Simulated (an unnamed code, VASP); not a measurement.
## SrHfO: VASP beside the unnamed code

```
CELL_PARAMETERS angstrom
-3.78230 0.03411 -0.00092
-0.00102 -0.04794 -4.20441
0.06823 -7.62642 -0.08683
ATOMIC_POSITIONS crystal
Sr 0.49929 0.01616 0.74976
Sr 0.51664 0.98679 0.25722
Hf 0.98696 0.52160 0.50563
Hf 0.01077 0.46977 0.99825
O 0.98949 0.01261 0.49295
O 0.99684 0.99307 0.99618
```

Change from the starting cell: cell x2, atoms moved at random (sigma 0.05 Å) and cell strained at random (1.5 %), then relaxed without symmetry.

Alike in both runs: task relaxation of cell and atoms; functional PBE; k mesh 6 × 6 × 4; occupations gaussian, width 0.2 eV; no spin polarisation.

```csv
,VASP,unnamed code
version,VASP 6.6.1,unnamed code
potentials or method,"VASP PAW PBE potentials, release 64 (Sr_sv, Hf_pv, O)","scalar-relativistic, plane waves, PAW"
plane-wave cutoff (eV),600,420
valence electrons in the cell,52,84
```

|  | VASP | unnamed code | unnamed code less VASP |
| --- | --- | --- | --- |
| gap on the k mesh at the Fermi level, each at its own relaxed structure (eV) | none | none | - |
| relaxed volume (Å³/atom) | 20.69 | 20.63 | -0.060 |
| relaxed length of the cell vector where the two differ most in proportion (Å) | 4.204 | 4.226 | +0.0217 |

A gap of «none» marks a metal or a gap that the smearing closes. VASP's potentials hold 52 valence electrons a cell and the unnamed code's 84, so a difference there can come from the potentials and not from the codes.

Neither program's run includes spin-orbit coupling.

How long it took:

|  | VASP | unnamed code |
| --- | --- | --- |
| wall time | not given | 5.0 min |
| run on | 1 core | 1 thread |
| processor | AMD EPYC 7R13 | Intel Xeon at 2.7 GHz |
| launch command | `mpirun -np 1 vasp_std > vasp.out` | `dft run input.yaml --threads 1 --pin off --max-ram 2560MiB --backend cpu --events-out ev --progress --plain --runs-dir out` |

Each time is that of a single run on a host shared with other jobs, which can slow it. The unnamed code's time covers its whole relaxation, of 6 steps. The unnamed code was a development build. These times show the scale of the cost.
